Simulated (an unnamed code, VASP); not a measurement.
## Two plane-wave programs on MgI2

The input INCAR:

```
SYSTEM = MgI2
ALGO = Normal ; EDIFF = 1E-6
ENCUT = 520 ; GGA = PE
ISIF = 2 ; ISMEAR = -1
LASPH = .TRUE. ; LCHARG = .TRUE.
LELF = .TRUE. ; LREAL = .FALSE.
LVHAR = .TRUE. ; LWAVE = .FALSE.
NBANDS = 15 ; NELM = 60
PREC = Accurate ; SIGMA = 0.02
```

File KPOINTS:

```
k-points
0
G
  8 8 8
  0 0 0
```

The input POSCAR:

```
MgI2
1.0
    2.0274773836      1.1705646132      7.0377607660
   -2.0274773836      1.1705646132      7.0377607660
    0.0000000000     -2.3411292264      7.0377607660
Mg I
1 2
Direct
   -0.0000200682     -0.0000200682     -0.0000200682
    0.4200218872      0.4200218872      0.4200218872
    0.2466648478      0.2466648478      0.2466648478
```

Input for the unnamed code:

```yaml
crystal:
  lattice:
    - [2.0274773836, 1.1705646132, 7.037760766]
    - [-2.0274773836, 1.1705646132, 7.037760766]
    - [0.0, -2.3411292264, 7.037760766]
  atoms:
    - { symbol: Mg, position: [-2.00682e-05, -2.00682e-05, -2.00682e-05] }
    - { symbol: I, position: [0.4200218872, 0.4200218872, 0.4200218872] }
    - { symbol: I, position: [0.2466648478, 0.2466648478, 0.2466648478] }
kpoints:
  mp_grid: { grid: [8, 8, 8] }
  band_path:
    path:
      - [0.0, 0.0, 0.0]
      - [-0.5, -0.5, -0.5]
      - [-0.5, -0.1840196437, -0.8159803563]
      - [-0.1840196437, 0.1840196437, -0.5]
      - [0.0, 0.0, -0.5]
      - [0.0, 0.3420098218, -0.3420098218]
      - [-0.3420098218, 0.0, -0.6579901782]
      - [-0.5, 0.0, -0.5]
    npoints: 1
hamiltonian:
  xc: pbe
scf:
  occupations: { method: fermi_dirac, width: 0.02 }
  n_extra_bands: 4
output:
  forces: true
  stress: true
  eigenvalues: true
```

Change from the starting cell: uniaxial_z strain -3.0%.

Alike in both runs: task single point; functional PBE; k mesh 8 × 8 × 8; occupations fermi-dirac, width 0.02 eV; no spin polarisation.

```csv
,VASP,unnamed code
version,VASP 6.6.1,unnamed code
potentials or method,"VASP PAW PBE potentials, release 64 (Mg, I)","plane waves, PAW"
plane-wave cutoff (eV),520,420
valence electrons in the cell,16,44
```

The unnamed code gave:

- gap on the k mesh at the Fermi level (eV): 2.77
- pressure (GPa): 1.5
- traceless stress, the component that is largest in VASP (GPa): 0.62

Problem. Estimate VASP's values.

Solution. gap on the k mesh at the Fermi level (eV): 2.75; pressure (GPa): 1.4; traceless stress, the component that is largest in VASP (GPa): 0.62.

With one functional, cell and mesh, what is left measures potentials, basis and numerics. VASP's potentials hold 16 valence electrons a cell and the unnamed code's 44, so a difference there can come from the potentials and not from the codes.

Spin-orbit coupling is off throughout.
